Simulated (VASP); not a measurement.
Crystal: Fe2Co3.

```xyz
10
Lattice="2.5089 0.0000 0.0000 -1.2544 2.1727 0.0000 0.0000 0.0000 19.8302" Properties=species:S:1:pos:R:3 pbc="T T T"
Fe    0.0000    1.4485    0.9915
Fe    0.0000    1.4485    8.9236
Fe    1.2544    0.7242   18.8387
Fe    1.2544    0.7242   10.9066
Co    0.0000    1.4485   12.8897
Co    0.0000    1.4485   16.8557
Co    0.0000    1.4485    4.9576
Co    1.2544    0.7242   14.8727
Co    1.2544    0.7242    2.9745
Co    1.2544    0.7242    6.9406
```

| Item | Value |
| --- | --- |
| Program | VASP 6.6.1 |
| Task | relaxation of cell and atoms |
| Functional | PBE |
| Potentials or basis | VASP PAW PBE potentials, release 64 (Fe, Co) |
| Cutoff | 600 eV |
| k mesh | 6 × 6 × 1 |
| Occupations | gaussian, width 0.1 eV |
| Spin | collinear spin, ferrimagnetic start |
| Starting moments | [-4.0, -4.0, 4.0, 4.0, 3.0, 3.0, -3.0, 3.0, -3.0, 3.0] μB |

At the start: pressure -0.4 GPa; volume 10.81 Å³/atom.

Problem. How do energy, volume and symmetry change on relaxing?

Solution. Over 5 steps the energy falls by 8.6 meV/atom; space group P6_3/mmc (No. 194, to 0.1 Å) before and after; moment 0.00 μB per cell.

The path:
| step | energy change (eV) | largest force (eV/Å) | pressure (GPa) | volume (Å³) |
| --- | --- | --- | --- | --- |
| 1 | 0.0000 | 0.3716 | -0.40 | 108.10 |
| 2 | -0.0854 | 0.0277 | 0.44 | 107.64 |
| 3 | -0.0856 | 0.0353 | 0.55 | 107.60 |
| 4 | -0.0856 | 0.0320 | 0.49 | 107.61 |
| 5 | -0.0859 | 0.0105 | -0.45 | 108.13 |

Final structure:
```
Fe Co
1.0
     2.48150    0.00000    0.00000
    -1.24075    2.14904    0.00000
     0.00000    0.00000   20.27640
Fe Co
4 6
Direct
  0.33333 0.66667 0.04908
  0.33333 0.66667 0.45092
  0.66667 0.33333 0.95091
  0.66667 0.33333 0.54908
  0.33333 0.66667 0.65015
  0.33333 0.66667 0.84985
  0.33333 0.66667 0.25000
  0.66667 0.33333 0.75000
  0.66667 0.33333 0.15015
  0.66667 0.33333 0.34985
```

Caveat: the k points lie up to 0.49 Å⁻¹ apart in the final cell, too coarse for converged energies and pressures of a metal.

Timing: the PBE cell relaxation behind this (10 atoms in its input) took 11 min on one MPI rank of Intel Xeon 6975P-C (Granite Rapids). Launch command: `mpirun -np 1 vasp_std > vasp.out`. The host was shared with other jobs, which can slow a run.
